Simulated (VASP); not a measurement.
# CaS2 in VASP: further runs

Runs on CaS2. Level: PBE. Tasks: single point.

Program: VASP 6.6.1. These are calculated values, not measurements. Logs are shortened: lines on timing, memory, paths and dates and some standing lists are left out, and cuts for length are marked.

## 1. The cell of the first run

The typed cell holds 3 atoms: a = 4.350 Å, b = 4.350 Å, c = 3.856 Å, α = 89.96°, β = 89.96°, γ = 110.89°.

## 2. Single point, PBE

File INCAR:

```
SYSTEM = CaS2
  PREC = Accurate
  ENCUT = 520
  EDIFF = 1E-6
  ISMEAR = 0
  SIGMA = 0.1
  LREAL = .False.
  LASPH = .True.
  NELM = 60
  ALGO = Normal
  ISIF = 2
  LWAVE = .False.
  LCHARG = .False.
  GGA = PE
  NBANDS = 18
```

File KPOINTS:

```
regular mesh
0
Gamma
  6 6 4
  0 0 0
```

File POSCAR:

```
CaS2
1.0
    2.4410846632     -3.5821927068      0.3572978867
    2.4410846632      3.5821927068      0.3572978867
   -0.5541378544      0.0000000000      3.8159179289
Ca S
1 2
Direct
    0.5000000000      0.5000000000      0.5000000000
    0.0000000000      0.5000000000      0.0000000000
    0.5000000000      0.0000000000      0.0000000000
```

Potentials or basis: VASP PAW PBE potentials, release 64 (Ca_sv, S).

Launch:

```sh
> cat potpaw_PBE.64/Ca_sv/POTCAR potpaw_PBE.64/S/POTCAR > POTCAR
> mpirun -np 1 vasp_std > vasp.out
```

OUTCAR:

```text
SYSTEM = CaS2
   PREC = Accurate
   ENCUT = 520
   EDIFF = 1E-6
   ISMEAR = 0
   LREAL = .False.
   LASPH = .True.
   NELM = 60
   ISIF = 2
   GGA = PE

 ion  position               nearest neighbor table
   1  0.500  0.500  0.500-   2 2.91   3 2.91   3 2.91   2 2.91   2 2.91   3 2.91   3 2.91   2 2.91

   2  0.000  0.500  0.000-   3 2.47   3 2.47   1 2.91   1 2.91   1 2.91   1 2.91
   3  0.500  0.000  0.000-   2 2.47   2 2.47   1 2.91   1 2.91   1 2.91   1 2.91

  LATTYP: Found a base centered monoclinic cell.
 ALAT       =     4.9341893408
 B/A-ratio  =     1.4519883447
 C/A-ratio  =     0.7814745221
 COS(beta)  =    -0.0011270913

  Lattice vectors:

 A1 = (  -2.4410846632,   3.5821927068,  -0.3572978867)
 A2 = (  -2.4410846632,  -3.5821927068,  -0.3572978867)
 A3 = (  -0.5541378544,   0.0000000000,   3.8159179289)

Analysis of symmetry for initial positions (statically):
=====================================================================
 Subroutine PRICEL returns:
 Original cell was already a primitive cell.

 Routine SETGRP: Setting up the symmetry group for a
 base centered monoclinic supercell.

 Subroutine GETGRP returns: Found  4 space group operations
 (whereof  4 operations were pure point group operations)
 out of a pool of  4 trial point group operations.

The static configuration has the point symmetry C_2h.

Analysis of symmetry for dynamics (positions and initial velocities):
=====================================================================
 Subroutine PRICEL returns:
 Original cell was already a primitive cell.

 Routine SETGRP: Setting up the symmetry group for a
 base centered monoclinic supercell.

 Subroutine GETGRP returns: Found  4 space group operations
 (whereof  4 operations were pure point group operations)
 out of a pool of  4 trial point group operations.

The dynamic configuration has the point symmetry C_2h.

 Subroutine INISYM returns: Found  4 space group operations
 (whereof  4 operations are pure point group operations),
 and found     1 'primitive' translations

----------------------------------------------------------------------------------------

                                     Primitive cell

  volume of cell :      68.1546

  direct lattice vectors                    reciprocal lattice vectors
     2.441084663 -3.582192707  0.357297887     0.200563942 -0.139579314  0.029125383
     2.441084663  3.582192707  0.357297887     0.200563942  0.139579314  0.029125383
    -0.554137854  0.000000000  3.815917929    -0.037559022  0.000000000  0.256605918

  length of vectors
     4.349558679  4.349558679  3.855943257     0.246082440  0.246082440  0.259340081

  position of ions in fractional coordinates (direct lattice)
     0.500000000  0.500000000  0.500000000
     0.000000000  0.500000000  0.000000000
     0.500000000  0.000000000  0.000000000

  ion indices of the primitive-cell ions
   primitive index   ion index
                 1           1
                 2           2
                 3           3

----------------------------------------------------------------------------------------

 KPOINTS: regular mesh

Automatic generation of k-mesh.
 Grid dimensions read from file:
 generate k-points for:    6    6    4

 Generating k-lattice:

  Cartesian coordinates                     Fractional coordinates (reciprocal lattice)
     0.033427324 -0.023263219  0.004854231     0.166666667  0.000000000  0.000000000
     0.033427324  0.023263219  0.004854231     0.000000000  0.166666667  0.000000000
    -0.009389755  0.000000000  0.064151480     0.000000000  0.000000000  0.250000000

  Length of vectors
     0.041013740  0.041013740  0.064835020

  Shift w.r.t. Gamma in fractional coordinates (k-lattice)
     0.000000000  0.000000000  0.000000000

 Subroutine IBZKPT returns following result:
 ===========================================

 Found     47 irreducible k-points:

 Following reciprocal coordinates:
            Coordinates               Weight
  0.000000  0.000000  0.000000      1.000000
  0.166667 -0.000000 -0.000000      4.000000
  0.333333  0.000000 -0.000000      4.000000
  0.500000  0.000000 -0.000000      2.000000
  0.166667  0.166667 -0.000000      2.000000
  0.333333  0.166667 -0.000000      4.000000
[... 16 lines left out ...]
 -0.333333  0.166667  0.250000      4.000000
 -0.166667  0.166667  0.250000      4.000000
 [... further k-points ...]
   k-points           NKPTS =     47   k-points in BZ     NKDIM =     47   number of bands    NBANDS=     18
   number of dos      NEDOS =    301   number of ions     NIONS =      3
   total plane-waves  NPLWV =  30720
   dimension x,y,z NGX =    32 NGY =   32 NGZ =   30
   dimension x,y,z NGXF=    64 NGYF=   64 NGZF=   60
   ions per type =               1   2
   NGX,Y,Z   is equivalent  to a cutoff of  12.23, 12.23, 12.93 a.u.
   NGXF,Y,Z  is equivalent  to a cutoff of  24.46, 24.46, 25.87 a.u.
 SYSTEM =  CaS2
   PREC   = accura    normal or accurate (medium, high low for compatibility)
   ISTART =      0    job   : 0-new  1-cont  2-samecut
   ICHARG =      2    charge: 1-file 2-atom 10-const
   ISPIN  =      1    spin polarized calculation?
   LNONCOLLINEAR =      F non collinear calculations
   LSORBIT =      F    spin-orbit coupling
   LASPH  =      T    aspherical Exc in radial PAW
   ENCUT  =  520.0 eV  38.22 Ry    6.18 a.u.   8.09  8.09  7.17*2*pi/ulx,y,z
   NELM   =     60;   NELMIN=  2; NELMDL= -5     # of ELM steps
   EDIFF  = 0.1E-05   stopping-criterion for ELM
   LREAL  =      F    real-space projection
   EDIFFG = 0.1E-04   stopping-criterion for IOM
   NSW    =      0    number of steps for IOM
   IBRION =     -1    ionic relax: 0-MD 1-quasi-New 2-CG
   NFREE  =      0    steps in history (QN), initial steepest desc. (CG)
   ISIF   =      2    stress and relaxation
   ISYM   =      2    0-nonsym 1-usesym 2-fastsym
   POTIM  = 0.5000    time-step for ionic-motion
   TEBEG  =    0.0;   TEEND  =   0.0 temperature during run
   PSTRESS=    0.0 pullay stress
   NELECT =      22.0000    total number of electrons
   NUPDOWN=      -1.0000    fix difference up-down
   EMIN   =  10.00;   EMAX   =-10.00  energy-range for DOS
   EFERMI =   0.00;   METHOD = LEGACY
   ISMEAR =     0;   SIGMA  =   0.10  broadening in eV -4-tet -1-fermi 0-gaus
   EFERMI_NEDOS =   21; number of points for ismear=-14 and -15
   IALGO  =     38    algorithm
   IMIX   =      4    mixing-type and parameters
     AMIX     =   0.40;   BMIX     =  1.00
     AMIX_MAG =   1.60;   BMIX_MAG =  1.00
  volume/ion in A,a.u.               =      22.72       153.31
  Fermi-wavevector in a.u.,A,eV,Ry     =   1.123011  2.122183 17.159039  1.261154
  Thomas-Fermi vector in A             =   2.259675
   LORBIT       =      0    0 simple, 1 ext, 2 COOP (PROOUT), +10 PAW based schemes
   GGA     = PE    functional components
   LHFCALC =     F    Hartree Fock is set to
   AEXX    =    0.0000 exact exchange contribution
   IVDW    =     0    specifies the selected vdW correction
   LEPSILON=     F    determine dielectric tensor
   LRPA    =     F    only Hartree local field effects (RPA)
 non-spin polarized calculation
 Gauss-broadening in eV      SIGMA  =   0.10
  energy-cutoff  :      520.00
  volume of cell :       68.15
 maximum number of plane-waves:      1857
   NGX = 17   NGY = 17   NGZ = 15

 number of electron      21.9999995 magnetization

 Free energy of the ion-electron system (eV)
  ---------------------------------------------------
  ext. energy  EPLUGINS =         0.00000000
  ---------------------------------------------------
  free energy    TOTEN  =       -13.78082166 eV

  energy without entropy =      -13.77457007  energy(sigma->0) =      -13.77769587

 E-fermi :   3.5494     XC(G=0):  -9.1872

 val. band max:        3.5220766769   @ k =  -0.3333   0.3333   0.5000
 cond. band min:       3.5542191276   @ k =   0.1667  -0.0000  -0.0000
 fundamental gap:      0.0321424508
 Fermi energy:         3.5493725169

 k-point     1 :       0.0000    0.0000    0.0000
  band No.  band energies     occupation
      1     -36.5784      2.00000
      2     -17.6115      2.00000
      3     -17.5976      2.00000
      4     -17.5638      2.00000
      5     -10.3574      2.00000
      6      -6.2698      2.00000
[... 10 lines left out ...]
     17       8.1920      0.00000
     18       8.6872      0.00000

 k-point     2 :       0.1667   -0.0000   -0.0000
  band No.  band energies     occupation
      1     -36.5780      2.00000
      2     -17.6199      2.00000
      3     -17.6032      2.00000
      4     -17.5625      2.00000
      5     -10.1715      2.00000
      6      -6.7845      2.00000
[... 10 lines left out ...]
     17       8.3970      0.00000
     18       8.4406      0.00000

 k-point     3 :       0.3333    0.0000   -0.0000
  band No.  band energies     occupation
      1     -36.5772      2.00000
      2     -17.6451      2.00000
      3     -17.6056      2.00000
      4     -17.5598      2.00000
      5      -9.6386      2.00000
      6      -7.7963      2.00000
[... 10 lines left out ...]
     17       9.1429      0.00000
     18       9.5237      0.00000

 k-point     4 :       0.5000    0.0000   -0.0000
  band No.  band energies     occupation
      1     -36.5768      2.00000
      2     -17.6583      2.00000
      3     -17.6061      2.00000
      4     -17.5585      2.00000
      5      -8.9102      2.00000
      6      -8.7141      2.00000
[... 375 lines left out ...]
      4     -17.6066      2.00000
      5      -9.3109      2.00000
      6      -7.8916      2.00000
[... 10 lines left out ...]
     17       9.1636      0.00000
     18      11.0139      0.00000

 k-point    23 :      -0.3333    0.1667    0.2500
  band No.  band energies     occupation
      1     -36.5735      2.00000
      2     -17.6336      2.00000
      3     -17.6228      2.00000
      4     -17.6054      2.00000
      5      -9.8233      2.00000
      6      -6.8350      2.00000
[... 10 lines left out ...]
     17       9.8090      0.00000
     18      11.3011      0.00000

 k-point    24 :      -0.1667    0.1667    0.2500
  band No.  band energies     occupation
      1     -36.5742      2.00000
      2     -17.6359      2.00000
      3     -17.6103      2.00000
      4     -17.6012      2.00000
      5     -10.0541      2.00000
      6      -6.2255      2.00000
[... 10 lines left out ...]
     17      10.1248      0.00000
     18      10.2060      0.00000

 [... further k-points ...]
[... 5 lines left out ...]
  --------------------------------------------------------------------------------------
  -------------------------------------------------------------------------------------
  Total       -0.0433636      0.1218410      0.1045140      0.0000000      0.0000000     -0.0287367
  in kB       -1.0193907      2.8642362      2.4569145      0.0000000      0.0000000     -0.6755429
  external PRESSURE =       1.4339200 kB  Pullay stress =       0.0000000 kB

 VOLUME and BASIS-vectors are now :
 -----------------------------------------------------------------------------
  energy-cutoff  :      520.00
  volume of cell :       68.15
      direct lattice vectors                 reciprocal lattice vectors
     2.441084663 -3.582192707  0.357297887     0.200563942 -0.139579314  0.029125383
     2.441084663  3.582192707  0.357297887     0.200563942  0.139579314  0.029125383
    -0.554137854  0.000000000  3.815917929    -0.037559022  0.000000000  0.256605918

 POSITION                                       TOTAL-FORCE (eV/Angst)
 -----------------------------------------------------------------------------------
      2.16402      0.00000      2.26526        -0.000000      0.000000      0.000000
      1.22054      1.79110      0.17865        -0.000000     -0.000000      0.000000
      1.22054     -1.79110      0.17865         0.000000     -0.000000     -0.000000
 -----------------------------------------------------------------------------------
    total drift:                                0.000000      0.000000     -0.000000

  FREE ENERGIE OF THE ION-ELECTRON SYSTEM (eV)
  ---------------------------------------------------
  free  energy   TOTEN  =       -13.7808216626 eV

  energy  without entropy=      -13.7745700724  energy(sigma->0) =      -13.77769587
```

It took 17 s on 1 thread of Intel Xeon 6975P-C (Granite Rapids), shared host; peak memory 0.2 GiB.

What came out:

| Property | Result |
| --- | --- |
| Free energy | -13.7808 eV |
| Pressure | 0.1 GPa |
| Band gap on the k mesh | zero (bands 11 and 12 overlap by 1.58 eV) |

Stress tensor (GPa, compression positive):
```
-0.10  0.00 -0.07
 0.00  0.29  0.00
-0.07  0.00  0.25
```

Levels at points of the mesh, in eV from the Fermi level:
```tsv
k point	band 8	band 9	band 10	band 11	band 12	band 13	band 14	band 15
(0.00, 0.00, 0.00)	-2.35	-1.76	-1.27	0.43	1.69	2.96	3.89	4.01
(0.50, 0.00, 0.00)	-2.22	-1.78	-1.19	-0.98	-0.78	3.58	4.36	4.64
(0.50, 0.50, 0.00)	-4.68	-2.63	-0.30	0.29	4.34	5.03	5.03	5.21
(0.00, 0.00, 0.50)	-4.67	-1.96	-1.75	-1.54	4.51	5.03	5.36	5.54
(0.50, 0.00, 0.50)	-2.86	-2.61	-1.92	-0.65	-0.62	4.73	4.84	5.11
(0.50, 0.50, 0.50)	-3.93	-3.66	-1.14	0.80	2.31	4.16	4.89	4.89
```

Caveat: the k points lie up to 0.41 Å⁻¹ apart, too coarse for converged energies and pressures of a metal.

## 3. Single point, PBE

This run uses another cell than the first one, of 22.77 Å³/atom.

File INCAR:

```
SYSTEM = CaS2
ALGO = Normal ; EDIFF = 1E-7
ENCUT = 520 ; GGA = PE
ISIF = 2 ; ISMEAR = 0
LASPH = .TRUE. ; LCHARG = .FALSE.
LREAL = .FALSE. ; LWAVE = .FALSE.
NBANDS = 18 ; NELM = 60
PREC = Accurate ; SIGMA = 0.1
```

File KPOINTS:

```
k-points
0
G
  12 12 12
  0 0 0
```

File POSCAR:

```
CaS2
1.0
    2.4374371006     -3.6518112984      0.0000000000
    2.4374371006      3.6518112984      0.0000000000
    0.0000000000      0.0000000000      3.8374075765
Ca S
1 2
Direct
    0.5000000000      0.5000000000      0.5000000000
    0.0000000000      0.5000000000      0.0000000000
    0.5000000000      0.0000000000      0.0000000000
```

Potentials or basis: VASP PAW PBE potentials, release 64 (Ca_sv, S).

Launch:

```sh
> cat potpaw_PBE.64/Ca_sv/POTCAR potpaw_PBE.64/S/POTCAR > POTCAR
> mpirun -np 1 vasp_std > vasp.out
```

Run time: 2 min. Hardware: 1 thread of Intel Xeon 6975P-C (Granite Rapids), shared host; peak memory 0.45 GiB.

Results (log left out):

- Free energy: -13.7536 eV
- Pressure: 0.1 GPa
- Band gap on the k mesh: zero (bands 11 and 12 overlap by 1.51 eV)

Stress tensor (GPa, compression positive):
```
-0.10  0.00  0.00
 0.00  0.13  0.00
 0.00  0.00  0.14
```

Levels at points of the mesh, in eV from the Fermi level:
```tsv
k point	band 9	band 10	band 11	band 12	band 13	band 14
(0.00, 0.00, 0.00)	-2.14	-1.28	0.35	1.56	2.59	3.72
(0.50, 0.00, 0.00)	-1.92	-1.35	-1.11	-0.91	3.42	4.21
(0.50, 0.50, 0.00)	-2.83	-0.31	0.08	4.08	4.80	4.96
(0.00, 0.00, 0.50)	-2.35	-1.76	-1.63	4.25	5.08	5.15
(0.50, 0.00, 0.50)	-2.79	-2.11	-0.78	-0.75	4.55	4.70
(0.50, 0.50, 0.50)	-3.94	-1.21	0.60	2.16	3.90	4.62
```
